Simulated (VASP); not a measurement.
# Zn2CdPt4 (a cell with a defect) in VASP: single point with BLYP

Aim: the single point of Zn2CdPt4 (a cell with a defect) with BLYP.

Everything below comes from runs of VASP 6.6.1. Logs are shortened: lines on timing, memory, paths and dates and some standing lists are left out, and cuts for length are marked.

### Step 1. The cell of the first run

The cell holds a defect, 7 atoms: a = 5.710 Å, b = 2.846 Å, c = 7.143 Å, α = 89.81°, β = 90.39°, γ = 89.30°.

### Step 2. Single point, BLYP

INCAR

```
PREC     = Accurate       # precision mode
ENCUT    = 400            # plane-wave cutoff, eV
EDIFF    = 1E-6           # SCF threshold, eV
ISMEAR   = -1             # smearing method
SIGMA    = 0.1            # smearing width, eV
LREAL    = False          # projectors in reciprocal space
LASPH    = True           # aspherical terms in the spheres
NELM     = 120            # most SCF steps
ALGO     = Normal         # electronic algorithm
ISIF     = 2              # what is computed and relaxed
LWAVE    = False          # write WAVECAR
LCHARG   = False          # write CHGCAR
GGA      = B5             # functional
ALDAX    = 1.0          
AGGAX    = 1.0          
AGGAC    = 1.0          
ALDAC    = 0.0          
NBANDS   = 47             # bands
GGA_COMPAT= False
```

KPOINTS

```
Automatic mesh
0
Gamma
  3 6 3
  0.5 0 0.5
```

POSCAR

```
Zn2CdPt4
1.0
    5.7095380000      0.0347170000     -0.0194680000
    0.0173580000      2.8461080000      0.0048110000
   -0.0243010000      0.0120120000      7.1425810000
Pt Zn Cd
4 2 1
Direct
    0.2847970000      0.4611490000      0.2525070000
    0.7512240000      0.4523570000      0.2257380000
    0.2291340000      0.4998800000      0.8015880000
    0.7610810000      0.4418860000      0.7667960000
    0.9347600000      0.9299700000      0.9995070000
    0.4676680000      0.9468510000      0.9787180000
    0.0373670000      0.9730130000      0.4814840000
```

Potentials or basis: VASP PAW PBE potentials, release 64 (Pt, Zn, Cd).

Started as:

```sh
cat potpaw_PBE.64/Pt/POTCAR potpaw_PBE.64/Zn/POTCAR potpaw_PBE.64/Cd/POTCAR > POTCAR
mpirun -np 1 vasp_std > vasp.out
```

OUTCAR:

```text
PREC = Accurate
   ENCUT = 400
   EDIFF = 1E-6
   ISMEAR = -1
   LREAL = False
   LASPH = True
   NELM = 120
   ISIF = 2
   GGA = B5

 ion  position               nearest neighbor table
   1  0.285  0.461  0.253-   7 2.58   7 2.61   6 2.62   6 2.66   2 2.67   5 2.98   2 3.05   5 3.10
                             3 3.24
   2  0.751  0.452  0.226-   5 2.37   5 2.43   1 2.67   6 2.76   7 2.78   6 2.80   7 2.87   1 3.05
                             4 3.28
   3  0.229  0.500  0.802-   6 2.26   6 2.42   5 2.51   4 2.69   5 2.75   7 2.85   7 2.95   4 3.05
                             1 3.24
   4  0.761  0.442  0.767-   5 2.39   5 2.41   6 2.67   6 2.68   3 2.69   7 2.90   7 3.00   3 3.05
                             2 3.28
   5  0.935  0.930  1.000-   2 2.37   4 2.39   4 2.41   2 2.43   3 2.51   6 2.67   3 2.75   1 2.98
                             1 3.10
   6  0.468  0.947  0.979-   3 2.26   3 2.42   1 2.62   1 2.66   5 2.67   4 2.67   4 2.68   2 2.76
                             2 2.80
   7  0.037  0.973  0.481-   1 2.58   1 2.61   2 2.78   3 2.85   2 2.87   4 2.90   3 2.95   4 3.00

  LATTYP: Found a triclinic cell.
 ALAT       =     6.3486551314
 B/A-ratio  =     0.4483099080
 C/A-ratio  =     1.1250622836
 COS(alpha) =     0.0033512824
 COS(beta)  =     0.0076194147
 COS(gamma) =     0.4373620233

  Lattice vectors:

 A1 = (   5.6921800000,  -2.8113910000,  -0.0242790000)
 A2 = (  -0.0173580000,  -2.8461080000,  -0.0048110000)
 A3 = (   0.0243010000,  -0.0120120000,  -7.1425810000)

Analysis of symmetry for initial positions (statically):
=====================================================================
 Subroutine PRICEL returns:
 Original cell was already a primitive cell.

 Routine SETGRP: Setting up the symmetry group for a
 triclinic supercell.

 Subroutine GETGRP returns: Found  1 space group operations
 (whereof  1 operations were pure point group operations)
 out of a pool of  2 trial point group operations.

The static configuration has the point symmetry C_1 .

Analysis of symmetry for dynamics (positions and initial velocities):
=====================================================================
 Subroutine PRICEL returns:
 Original cell was already a primitive cell.

 Routine SETGRP: Setting up the symmetry group for a
 triclinic supercell.

 Subroutine GETGRP returns: Found  1 space group operations
 (whereof  1 operations were pure point group operations)
 out of a pool of  2 trial point group operations.

The dynamic configuration has the point symmetry C_1 .

 Subroutine INISYM returns: Found  1 space group operations
 (whereof  1 operations are pure point group operations),
 and found     1 'primitive' translations

----------------------------------------------------------------------------------------

                                     Primitive cell

  volume of cell :     116.0607

  direct lattice vectors                    reciprocal lattice vectors
     5.709538000  0.034717000 -0.019468000     0.175154059 -0.001069250  0.000597720
     0.017358000  2.846108000  0.004811000    -0.002138561  0.351371065 -0.000598193
    -0.024301000  0.012012000  7.142581000     0.000478845 -0.000239586  0.140007445

  length of vectors
     5.709676737  2.846164998  7.142632440     0.175158343  0.351378082  0.140008469

  position of ions in fractional coordinates (direct lattice)
     0.284797000  0.461149000  0.252507000
     0.751224000  0.452357000  0.225738000
     0.229134000  0.499880000  0.801588000
     0.761081000  0.441886000  0.766796000
     0.934760000  0.929970000  0.999507000
     0.467668000  0.946851000  0.978718000
     0.037367000  0.973013000  0.481484000

  ion indices of the primitive-cell ions
   primitive index   ion index
                 1           1
                 2           2
                 3           3
                 4           4
                 5           5
                 6           6
                 7           7

----------------------------------------------------------------------------------------

 KPOINTS: Automatic mesh

Automatic generation of k-mesh.
 Grid dimensions read from file:
 generate k-points for:    3    6    3

 Generating k-lattice:

  Cartesian coordinates                     Fractional coordinates (reciprocal lattice)
     0.058384686 -0.000356417  0.000199240     0.333333333  0.000000000 -0.000000000
    -0.000356427  0.058561844 -0.000099699     0.000000000  0.166666667  0.000000000
     0.000159615 -0.000079862  0.046669148     0.000000000  0.000000000  0.333333333

  Length of vectors
     0.058386114  0.058563014  0.046669490

  Shift w.r.t. Gamma in fractional coordinates (k-lattice)
     0.500000000  0.000000000  0.500000000

 Subroutine IBZKPT returns following result:
 ===========================================

 Found     28 irreducible k-points:

 Following reciprocal coordinates:
            Coordinates               Weight
  0.166667 -0.000000  0.166667      2.000000
  0.500000 -0.000000  0.166667      2.000000
 -0.166667  0.000000  0.166667      2.000000
  0.166667  0.166667  0.166667      2.000000
  0.500000  0.166667  0.166667      2.000000
 -0.166667  0.166667  0.166667      2.000000
[... 16 lines left out ...]
 -0.166667  0.166667  0.500000      2.000000
  0.166667  0.333333  0.500000      2.000000
 [... further k-points ...]
   k-points           NKPTS =     28   k-points in BZ     NKDIM =     28   number of bands    NBANDS=     47
   number of dos      NEDOS =    301   number of ions     NIONS =      7
   total plane-waves  NPLWV =  38400
   dimension x,y,z NGX =    40 NGY =   20 NGZ =   48
   dimension x,y,z NGXF=    80 NGYF=   40 NGZF=   96
   ions per type =               4   2   1
   NGX,Y,Z   is equivalent  to a cutoff of  11.65, 11.68, 11.17 a.u.
   NGXF,Y,Z  is equivalent  to a cutoff of  23.29, 23.36, 22.34 a.u.
 SYSTEM =  unknown system
   PREC   = accura    normal or accurate (medium, high low for compatibility)
   ISTART =      0    job   : 0-new  1-cont  2-samecut
   ICHARG =      2    charge: 1-file 2-atom 10-const
   ISPIN  =      1    spin polarized calculation?
   LNONCOLLINEAR =      F non collinear calculations
   LSORBIT =      F    spin-orbit coupling
   LASPH  =      T    aspherical Exc in radial PAW
   ENCUT  =  400.0 eV  29.40 Ry    5.42 a.u.   9.31  4.64 11.65*2*pi/ulx,y,z
   NELM   =    120;   NELMIN=  2; NELMDL= -5     # of ELM steps
   EDIFF  = 0.1E-05   stopping-criterion for ELM
   LREAL  =      F    real-space projection
   EDIFFG = 0.1E-04   stopping-criterion for IOM
   NSW    =      0    number of steps for IOM
   IBRION =     -1    ionic relax: 0-MD 1-quasi-New 2-CG
   NFREE  =      0    steps in history (QN), initial steepest desc. (CG)
   ISIF   =      2    stress and relaxation
   ISYM   =      2    0-nonsym 1-usesym 2-fastsym
   POTIM  = 0.5000    time-step for ionic-motion
   TEBEG  =    0.0;   TEEND  =   0.0 temperature during run
   PSTRESS=    0.0 pullay stress
   NELECT =      76.0000    total number of electrons
   NUPDOWN=      -1.0000    fix difference up-down
   EMIN   =  10.00;   EMAX   =-10.00  energy-range for DOS
   EFERMI =   0.00;   METHOD = LEGACY
   ISMEAR =    -1;   SIGMA  =   0.10  broadening in eV -4-tet -1-fermi 0-gaus
   EFERMI_NEDOS =   21; number of points for ismear=-14 and -15
   IALGO  =     38    algorithm
   IMIX   =      4    mixing-type and parameters
     AMIX     =   0.40;   BMIX     =  1.00
     AMIX_MAG =   1.60;   BMIX_MAG =  1.00
  volume/ion in A,a.u.               =      16.58       111.89
  Fermi-wavevector in a.u.,A,eV,Ry     =   1.421623  2.686477 27.497522  2.021011
  Thomas-Fermi vector in A             =   2.542413
   LORBIT       =      0    0 simple, 1 ext, 2 COOP (PROOUT), +10 PAW based schemes
   GGA     = B5    functional components
   LHFCALC =     F    Hartree Fock is set to
   AEXX    =    0.0000 exact exchange contribution
   IVDW    =     0    specifies the selected vdW correction
   LEPSILON=     F    determine dielectric tensor
   LRPA    =     F    only Hartree local field effects (RPA)
 non-spin polarized calculation
  energy-cutoff  :      400.00
  volume of cell :      116.06
 maximum number of plane-waves:      2123
 NGX is ok and might be reduce to    40
   NGX = 19   NGY =  9   NGZ = 23

 number of electron      75.9999967 magnetization

 Free energy of the ion-electron system (eV)
  ---------------------------------------------------
  ext. energy  EPLUGINS =         0.00000000
  ---------------------------------------------------
  free energy    TOTEN  =       -20.80426595 eV

  energy without entropy =      -20.70914138  energy(sigma->0) =      -20.75670367

 E-fermi :   6.8714     XC(G=0): -11.4859

 val. band max:        6.8511810201   @ k =   0.1667   0.1667   0.5000
 cond. band min:       6.8919232184   @ k =   0.1667   0.1667   0.1667
 fundamental gap:      0.0407421982
 Fermi energy:         6.8713849101

 k-point     1 :       0.1667   -0.0000    0.1667
  band No.  band energies     occupation
      1      -2.7099      2.00000
      2      -2.5052      2.00000
      3      -1.8757      2.00000
      4      -1.6356      2.00000
      5      -1.3634      2.00000
      6      -1.1787      2.00000
[... 39 lines left out ...]
     46      15.1426      0.00000
     47      16.1868      0.00000

 k-point     2 :       0.5000   -0.0000    0.1667
  band No.  band energies     occupation
      1      -2.5409      2.00000
      2      -2.0042      2.00000
      3      -1.9316      2.00000
      4      -1.5489      2.00000
      5      -1.3595      2.00000
      6      -1.2921      2.00000
[... 39 lines left out ...]
     46      14.9578      0.00000
     47      15.7632      0.00000

 k-point     3 :      -0.1667    0.0000    0.1667
  band No.  band energies     occupation
      1      -2.7053      2.00000
      2      -2.5087      2.00000
      3      -1.8855      2.00000
      4      -1.6219      2.00000
      5      -1.3628      2.00000
      6      -1.1813      2.00000
[... 1039 lines left out ...]
     46      14.3745      0.00000
     47      15.7637      0.00000

 k-point    24 :       0.1667    0.3333    0.5000
  band No.  band energies     occupation
      1      -2.2097      2.00000
      2      -1.8893      2.00000
      3      -1.7346      2.00000
      4      -1.5869      2.00000
      5      -1.3335      2.00000
      6      -0.9444      2.00000
[... 39 lines left out ...]
     46      12.8982      0.00000
     47      14.4499      0.00000

 [... further k-points ...]

------------------------ aborting loop because EDIFF is reached ----------------------------------------

  FORCE on cell =-STRESS in cart. coord.  units (eV):
  Direction    XX          YY          ZZ          XY          YZ          ZX
  --------------------------------------------------------------------------------------
  -------------------------------------------------------------------------------------
  Total       16.5784320     19.3363264     20.0002254      1.4268622      0.8833789      0.3522010
  in kB      228.8594898    266.9312633    276.0961587     19.6973367     12.1947392      4.8620129
  external PRESSURE =     257.2956373 kB  Pullay stress =       0.0000000 kB

 VOLUME and BASIS-vectors are now :
 -----------------------------------------------------------------------------
  energy-cutoff  :      400.00
  volume of cell :      116.06
      direct lattice vectors                 reciprocal lattice vectors
     5.709538000  0.034717000 -0.019468000     0.175154059 -0.001069250  0.000597720
     0.017358000  2.846108000  0.004811000    -0.002138561  0.351371065 -0.000598193
    -0.024301000  0.012012000  7.142581000     0.000478845 -0.000239586  0.140007445

 POSITION                                       TOTAL-FORCE (eV/Angst)
 -----------------------------------------------------------------------------------
      1.62793      1.32540      1.80023         0.587644      0.049015     -1.310163
      4.29151      1.31625      1.59990        -1.120764     -0.270776      2.143447
      1.29745      1.44030      5.72335        -0.973290     -1.299910     -3.031065
      4.33446      1.29329      5.46421        -2.268737     -0.074905     -2.813082
      5.32890      2.69125      7.12534         2.580226      0.679192      0.816531
      2.66282      2.72283      6.98602         2.343137      1.093913      2.225820
      0.21854      2.77638      3.44299        -1.148217     -0.176529      1.968511
 -----------------------------------------------------------------------------------
    total drift:                                0.001013      0.000369      0.000399

  FREE ENERGIE OF THE ION-ELECTRON SYSTEM (eV)
  ---------------------------------------------------
  free  energy   TOTEN  =       -20.8042659480 eV

  energy  without entropy=      -20.7091413848  energy(sigma->0) =      -20.75670367
```

Wall time 4.1 min (1 thread of Intel Xeon 8259CL, shared host); peak memory 0.24 GiB.

Results:

```yaml
Free_energy: -20.8043 eV
Pressure: 25.7 GPa
Largest_force: 3.615 eV/Å
Band_gap_on_the_k_mesh: zero (bands 38 and 39 overlap by 2.88 eV)
```

Forces in eV/Å, atoms in the order of the input:
```
Pt   0.588  0.049 -1.310
Pt  -1.121 -0.271  2.143
Pt  -0.973 -1.300 -3.031
Pt  -2.269 -0.075 -2.813
Zn   2.580  0.679  0.817
Zn   2.343  1.094  2.226
Cd  -1.148 -0.177  1.969
```

Levels at points of the mesh, in eV from the Fermi level:
| k point | band 35 | band 36 | band 37 | band 38 | band 39 | band 40 | band 41 | band 42 |
| --- | --- | --- | --- | --- | --- | --- | --- | --- |
| (0.50, 0.00, 0.50) | -1.29 | -1.19 | -1.04 | -0.95 | -0.75 | 1.75 | 2.72 | 2.78 |
| (0.50, 0.50, 0.50) | -1.02 | 0.62 | 1.06 | 1.74 | 1.78 | 1.93 | 2.03 | 2.21 |

Caveat: the k points lie up to 0.37 Å⁻¹ apart, too coarse for converged energies and pressures of a metal; the PAW data sets were made with another functional, which shifts forces and pressure a little; spin-orbit coupling is left out, which moves the levels of the heavy elements.
